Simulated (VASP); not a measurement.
# Nd2H3 (P4/mmm) in VASP: single point with PBE

Aim: the single point of Nd2H3 with PBE.

Program: VASP 6.6.1. These are calculated values, not measurements. Logs are shortened: lines on timing, memory, paths and dates and some standing lists are left out, and cuts for length are marked.

### Step 1. The cell of the first run

Symmetry: P4/mmm, No. 123, tetragonal system. Conventional cell: a = 4.771 Å, b = 4.771 Å, c = 3.262 Å, α = 90.00°, β = 90.00°, γ = 90.00°. Nd (site symmetry mmm) has 8 H at 2.44 to 2.89 Å and 6 Nd at 3.26 to 3.37 Å within 3.4 Å. Within 3.8 Å of H (site symmetry 4/mmm) lie 8 Nd at 2.89 Å and 10 H at 3.26 to 3.55 Å. Within 1.4 Å of H (site symmetry 4mm) lie 1 H at 1.05 Å.

The cell was generated, and may not be a known phase.

### Step 2. Single point, PBE

Contents of INCAR:

```
  PREC = Accurate
  ENCUT = 600
  EDIFF = 1E-6
  ISMEAR = 0
  SIGMA = 0.2
  LREAL = False
  LASPH = True
  NELM = 200
  ALGO = Normal
  ISIF = 2
  LWAVE = False
  LCHARG = False
  GGA = PE
  NBANDS = 24
  GGA_COMPAT = False
  LMAXMIX = 6
```

Contents of KPOINTS:

```
regular mesh
0
Gamma
  4 4 4
```

Contents of POSCAR:

```
Nd2H3
1.0
    4.7709929388      0.0000000000      0.0000000000
    0.0000000000      4.7709929388      0.0000000000
    0.0000000000      0.0000000000      3.2616723452
Nd H
2 3
Direct
    0.0000000000      0.5000000000      0.0000000000
    0.5000000000      0.0000000000      0.0000000000
    0.0000000000      0.0000000000      0.5000000000
    0.5000000000      0.5000000000      0.1616854742
    0.5000000000      0.5000000000      0.8383145258
```

Potentials or basis: VASP PAW PBE potentials, release 64 (Nd, H).

Started as:

```bash
cat potpaw_PBE.64/Nd/POTCAR potpaw_PBE.64/H/POTCAR > POTCAR
mpirun -np 1 vasp_std > vasp.out
```

OUTCAR:

```text
PREC = Accurate
   ENCUT = 600
   EDIFF = 1E-6
   ISMEAR = 0
   LREAL = False
   LASPH = True
   NELM = 200
   ISIF = 2
   GGA = PE

 ion  position               nearest neighbor table
   1  0.000  0.500  0.000-   2 3.37   2 3.37   2 3.37   2 3.37
   2  0.500  0.000  0.000-   1 3.37   1 3.37   1 3.37   1 3.37
   3  0.000  0.000  0.500-
   4  0.500  0.500  0.162-
   5  0.500  0.500  0.838-

  LATTYP: Found a simple tetragonal cell.
 ALAT       =     4.7709929388
 C/A-ratio  =     0.6836464415

  Lattice vectors:

 A1 = (   4.7709929388,   0.0000000000,   0.0000000000)
 A2 = (   0.0000000000,   4.7709929388,   0.0000000000)
 A3 = (   0.0000000000,   0.0000000000,   3.2616723452)

Analysis of symmetry for initial positions (statically):
=====================================================================
 Subroutine PRICEL returns:
 Original cell was already a primitive cell.

 Routine SETGRP: Setting up the symmetry group for a
 simple tetragonal supercell.

 Subroutine GETGRP returns: Found 16 space group operations
 (whereof 16 operations were pure point group operations)
 out of a pool of 16 trial point group operations.

The static configuration has the point symmetry D_4h.

Analysis of symmetry for dynamics (positions and initial velocities):
=====================================================================
 Subroutine PRICEL returns:
 Original cell was already a primitive cell.

 Routine SETGRP: Setting up the symmetry group for a
 simple tetragonal supercell.

 Subroutine GETGRP returns: Found 16 space group operations
 (whereof 16 operations were pure point group operations)
 out of a pool of 16 trial point group operations.

The dynamic configuration has the point symmetry D_4h.

 Subroutine INISYM returns: Found 16 space group operations
 (whereof 16 operations are pure point group operations),
 and found     1 'primitive' translations

----------------------------------------------------------------------------------------

                                     Primitive cell

  volume of cell :      74.2434

  direct lattice vectors                    reciprocal lattice vectors
     4.770992939  0.000000000  0.000000000     0.209599975  0.000000000  0.000000000
     0.000000000  4.770992939  0.000000000     0.000000000  0.209599975  0.000000000
     0.000000000  0.000000000  3.261672345     0.000000000  0.000000000  0.306591188

  length of vectors
     4.770992939  4.770992939  3.261672345     0.209599975  0.209599975  0.306591188

  position of ions in fractional coordinates (direct lattice)
     0.000000000  0.500000000  0.000000000
     0.500000000  0.000000000  0.000000000
     0.000000000  0.000000000  0.500000000
     0.500000000  0.500000000  0.161685474
     0.500000000  0.500000000  0.838314526

  ion indices of the primitive-cell ions
   primitive index   ion index
                 1           1
                 2           2
                 3           3
                 4           4
                 5           5

----------------------------------------------------------------------------------------

 KPOINTS: regular mesh

Automatic generation of k-mesh.
 Grid dimensions read from file:
 generate k-points for:    4    4    4

 Generating k-lattice:

  Cartesian coordinates                     Fractional coordinates (reciprocal lattice)
     0.052399994  0.000000000  0.000000000     0.250000000  0.000000000  0.000000000
     0.000000000  0.052399994  0.000000000     0.000000000  0.250000000  0.000000000
     0.000000000  0.000000000  0.076647797     0.000000000  0.000000000  0.250000000

  Length of vectors
     0.052399994  0.052399994  0.076647797

  Shift w.r.t. Gamma in fractional coordinates (k-lattice)
     0.000000000  0.000000000  0.000000000

 Subroutine IBZKPT returns following result:
 ===========================================

 Found     18 irreducible k-points:

 Following reciprocal coordinates:
            Coordinates               Weight
  0.000000  0.000000  0.000000      1.000000
  0.250000  0.000000  0.000000      4.000000
  0.500000  0.000000  0.000000      2.000000
  0.250000  0.250000  0.000000      4.000000
  0.500000  0.250000  0.000000      4.000000
  0.500000  0.500000  0.000000      1.000000
[... 10 lines left out ...]
  0.500000  0.250000  0.500000      4.000000
  0.500000  0.500000  0.500000      1.000000
   k-points           NKPTS =     18   k-points in BZ     NKDIM =     18   number of bands    NBANDS=     24
   number of dos      NEDOS =    301   number of ions     NIONS =      5
   total plane-waves  NPLWV =  44800
   dimension x,y,z NGX =    40 NGY =   40 NGZ =   28
   dimension x,y,z NGXF=    80 NGYF=   80 NGZF=   56
   ions per type =               2   3
   NGX,Y,Z   is equivalent  to a cutoff of  13.94, 13.94, 14.27 a.u.
   NGXF,Y,Z  is equivalent  to a cutoff of  27.88, 27.88, 28.54 a.u.
 SYSTEM =  unknown system
   PREC   = accura    normal or accurate (medium, high low for compatibility)
   ISTART =      0    job   : 0-new  1-cont  2-samecut
   ICHARG =      2    charge: 1-file 2-atom 10-const
   ISPIN  =      1    spin polarized calculation?
   LNONCOLLINEAR =      F non collinear calculations
   LSORBIT =      F    spin-orbit coupling
   LASPH  =      T    aspherical Exc in radial PAW
   ENCUT  =  600.0 eV  44.10 Ry    6.64 a.u.   9.53  9.53  6.51*2*pi/ulx,y,z
   NELM   =    200;   NELMIN=  2; NELMDL= -5     # of ELM steps
   EDIFF  = 0.1E-05   stopping-criterion for ELM
   LREAL  =      F    real-space projection
   EDIFFG = 0.1E-04   stopping-criterion for IOM
   NSW    =      0    number of steps for IOM
   IBRION =     -1    ionic relax: 0-MD 1-quasi-New 2-CG
   NFREE  =      0    steps in history (QN), initial steepest desc. (CG)
   ISIF   =      2    stress and relaxation
   ISYM   =      2    0-nonsym 1-usesym 2-fastsym
   POTIM  = 0.5000    time-step for ionic-motion
   TEBEG  =    0.0;   TEEND  =   0.0 temperature during run
   PSTRESS=    0.0 pullay stress
   NELECT =      31.0000    total number of electrons
   NUPDOWN=      -1.0000    fix difference up-down
   EMIN   =  10.00;   EMAX   =-10.00  energy-range for DOS
   EFERMI =   0.00;   METHOD = LEGACY
   ISMEAR =     0;   SIGMA  =   0.20  broadening in eV -4-tet -1-fermi 0-gaus
   EFERMI_NEDOS =   21; number of points for ismear=-14 and -15
   IALGO  =     38    algorithm
   IMIX   =      4    mixing-type and parameters
     AMIX     =   0.40;   BMIX     =  1.00
     AMIX_MAG =   1.60;   BMIX_MAG =  1.00
  volume/ion in A,a.u.               =      14.85       100.20
  Fermi-wavevector in a.u.,A,eV,Ry     =   1.223609  2.312286 20.370911  1.497220
  Thomas-Fermi vector in A             =   2.358714
   LORBIT       =      0    0 simple, 1 ext, 2 COOP (PROOUT), +10 PAW based schemes
   GGA     = PE    functional components
   LHFCALC =     F    Hartree Fock is set to
   AEXX    =    0.0000 exact exchange contribution
   IVDW    =     0    specifies the selected vdW correction
   LEPSILON=     F    determine dielectric tensor
   LRPA    =     F    only Hartree local field effects (RPA)
 non-spin polarized calculation
 Gauss-broadening in eV      SIGMA  =   0.20
  energy-cutoff  :      600.00
  volume of cell :       74.24
 maximum number of plane-waves:      2501
 NGX is ok and might be reduce to    40

 number of electron      31.0000002 magnetization

 Free energy of the ion-electron system (eV)
  ---------------------------------------------------
  ext. energy  EPLUGINS =         0.00000000
  ---------------------------------------------------
  free energy    TOTEN  =       -19.51904383 eV

  energy without entropy =      -18.79636434  energy(sigma->0) =      -19.15770409

 E-fermi :   4.7856     XC(G=0): -10.2146

 val. band max:        4.7839310550   @ k =   0.5000   0.0000   0.2500
 cond. band min:       4.7869195726   @ k =   0.2500   0.0000   0.2500
 fundamental gap:      0.0029885176
 Fermi energy:         4.7855554249

 k-point     1 :       0.0000    0.0000    0.0000
  band No.  band energies     occupation
      1     -32.4566      2.00000
      2     -32.2183      2.00000
      3     -14.2651      2.00000
      4     -14.2651      2.00000
      5     -13.2022      2.00000
      6     -13.2022      2.00000
[... 16 lines left out ...]
     23       5.0729      0.04217
     24       5.1173      0.01899

 k-point     2 :       0.2500    0.0000    0.0000
  band No.  band energies     occupation
      1     -32.4214      2.00000
      2     -32.2528      2.00000
      3     -14.1879      2.00000
      4     -14.1260      2.00000
      5     -13.4347      2.00000
      6     -13.3721      2.00000
[... 16 lines left out ...]
     23       5.1042      0.02424
     24       5.1181      0.01871

 k-point     3 :       0.5000    0.0000    0.0000
  band No.  band energies     occupation
      1     -32.3376      2.00000
      2     -32.3359      2.00000
      3     -14.0033      2.00000
      4     -13.8219      2.00000
      5     -13.7665      2.00000
      6     -13.7066      2.00000
[... 16 lines left out ...]
     23       5.0241      0.09159
     24       5.0457      0.06579

 k-point     4 :       0.2500    0.2500    0.0000
  band No.  band energies     occupation
      1     -32.3958      2.00000
      2     -32.2765      2.00000
      3     -14.4552      2.00000
      4     -13.9159      2.00000
      5     -13.7046      2.00000
      6     -13.1358      2.00000
[... 16 lines left out ...]
     23       5.0567      0.05518
     24       5.0972      0.02754

 k-point     5 :       0.5000    0.2500    0.0000
  band No.  band energies     occupation
      1     -32.3356      2.00000
      2     -32.3348      2.00000
      3     -14.5061      2.00000
      4     -14.2170      2.00000
      5     -13.3361      2.00000
      6     -13.2428      2.00000
[... 16 lines left out ...]
     23       5.0137      0.10665
     24       5.0575      0.05447

 k-point     6 :       0.5000    0.5000    0.0000
  band No.  band energies     occupation
      1     -32.3337      2.00000
      2     -32.3337      2.00000
      3     -14.7485      2.00000
      4     -14.4115      2.00000
      5     -13.1114      2.00000
      6     -13.0351      2.00000
[... 16 lines left out ...]
     23       5.0650      0.04813
     24       5.0650      0.04813
[... 217 lines left out ...]
 k-point    15 :       0.5000    0.0000    0.5000
  band No.  band energies     occupation
      1     -32.1770      2.00000
      2     -32.1753      2.00000
      3     -14.3418      2.00000
      4     -14.3418      2.00000
      5     -13.7772      2.00000
      6     -13.6258      2.00000
[... 16 lines left out ...]
     23       5.0641      0.04888
     24       5.0994      0.02645

 k-point    16 :       0.2500    0.2500    0.5000
  band No.  band energies     occupation
      1     -32.2329      2.00000
      2     -32.1184      2.00000
      3     -14.4374      2.00000
      4     -14.2429      2.00000
      5     -14.2068      2.00000
      6     -13.6885      2.00000
[... 16 lines left out ...]
     23       5.0506      0.06092
     24       5.1396      0.01231

 k-point    17 :       0.5000    0.2500    0.5000
  band No.  band energies     occupation
      1     -32.1752      2.00000
      2     -32.1744      2.00000
      3     -14.3353      2.00000
      4     -14.3353      2.00000
      5     -14.2509      2.00000
      6     -13.9646      2.00000
[... 16 lines left out ...]
     23       5.0921      0.03018
     24       5.1344      0.01363

 k-point    18 :       0.5000    0.5000    0.5000
  band No.  band energies     occupation
      1     -32.1734      2.00000
      2     -32.1734      2.00000
      3     -14.4768      2.00000
      4     -14.3288      2.00000
      5     -14.3288      2.00000
      6     -14.1414      2.00000
[... 16 lines left out ...]
     23       5.1093      0.02206
     24       5.1939      0.00388

------------------------ aborting loop because EDIFF is reached ----------------------------------------

  FORCE on cell =-STRESS in cart. coord.  units (eV):
  Direction    XX          YY          ZZ          XY          YZ          ZX
  --------------------------------------------------------------------------------------
  -------------------------------------------------------------------------------------
  Total       -3.5538821     -3.5538821     -4.0988305      0.0000000      0.0000000      0.0000000
  in kB      -76.6929982    -76.6929982    -88.4530187      0.0000000      0.0000000      0.0000000
  external PRESSURE =     -80.6130050 kB  Pullay stress =       0.0000000 kB

 VOLUME and BASIS-vectors are now :
 -----------------------------------------------------------------------------
  energy-cutoff  :      600.00
  volume of cell :       74.24
      direct lattice vectors                 reciprocal lattice vectors
     4.770992939  0.000000000  0.000000000     0.209599975  0.000000000  0.000000000
     0.000000000  4.770992939  0.000000000     0.000000000  0.209599975  0.000000000
     0.000000000  0.000000000  3.261672345     0.000000000  0.000000000  0.306591188

 POSITION                                       TOTAL-FORCE (eV/Angst)
 -----------------------------------------------------------------------------------
      0.00000      2.38550      0.00000         0.000000      0.000000     -0.000000
      2.38550      0.00000      0.00000         0.000000      0.000000     -0.000000
      0.00000      0.00000      1.63084         0.000000      0.000000     -0.000000
      2.38550      2.38550      0.52737        -0.000000      0.000000      0.019291
      2.38550      2.38550      2.73431         0.000000     -0.000000     -0.019291
 -----------------------------------------------------------------------------------
    total drift:                               -0.000000      0.000000     -0.000000

  FREE ENERGIE OF THE ION-ELECTRON SYSTEM (eV)
  ---------------------------------------------------
  free  energy   TOTEN  =       -19.5190438340 eV

  energy  without entropy=      -18.7963643373  energy(sigma->0) =      -19.15770409
```

Run time: 5.8 min. Hardware: 1 thread of Intel Xeon (Emerald Rapids), shared host; peak memory 0.23 GiB.

What came out:

* Free energy: -19.5190 eV
* Pressure: -8.1 GPa
* Largest force: 0.019 eV/Å
* Band gap on the k mesh: zero (an odd number of electrons rules out a gap without spin polarisation)

Forces on the atoms (eV/Å):
```
Nd   0.000  0.000  0.000
Nd   0.000  0.000  0.000
H    0.000  0.000  0.000
H    0.000  0.000  0.019
H    0.000  0.000 -0.019
```

Stress tensor (GPa, compression positive):
```
-7.67  0.00  0.00
 0.00 -7.67  0.00
 0.00  0.00 -8.85
```

Levels at points of the mesh, in eV from the Fermi level:
| k point | band 12 | band 13 | band 14 | band 15 | band 16 | band 17 | band 18 | band 19 |
| --- | --- | --- | --- | --- | --- | --- | --- | --- |
| (0.00, 0.00, 0.00) | -0.79 | -0.11 | -0.11 | 0.00 | 0.04 | 0.04 | 0.12 | 0.17 |
| (0.50, 0.00, 0.00) | -0.47 | -0.09 | -0.03 | -0.01 | 0.03 | 0.07 | 0.11 | 0.11 |
| (0.50, 0.50, 0.00) | -1.49 | -0.18 | -0.18 | -0.04 | -0.04 | 0.03 | 0.10 | 0.15 |
| (0.00, 0.00, 0.50) | -1.08 | -1.08 | -1.01 | -0.13 | 0.10 | 0.10 | 0.13 | 0.15 |
| (0.50, 0.00, 0.50) | -0.41 | -0.39 | -0.12 | 0.01 | 0.06 | 0.12 | 0.13 | 0.18 |
| (0.50, 0.50, 0.50) | -0.15 | -0.12 | -0.12 | 0.14 | 0.14 | 0.16 | 0.19 | 0.21 |

Caveat: the k points lie up to 0.48 Å⁻¹ apart, too coarse for converged energies and pressures of a metal; the highest band is partly filled, so the run has too few bands; spin-orbit coupling is left out, which moves the levels of the heavy elements; an odd number of electrons without spin polarisation forces a metal; a magnetic or distorted state may lie lower; semilocal functionals describe open f shells poorly, which spoils levels, moments and volumes. Spin polarisation is off, so any magnetic state and its effect on volume and gap are missing.
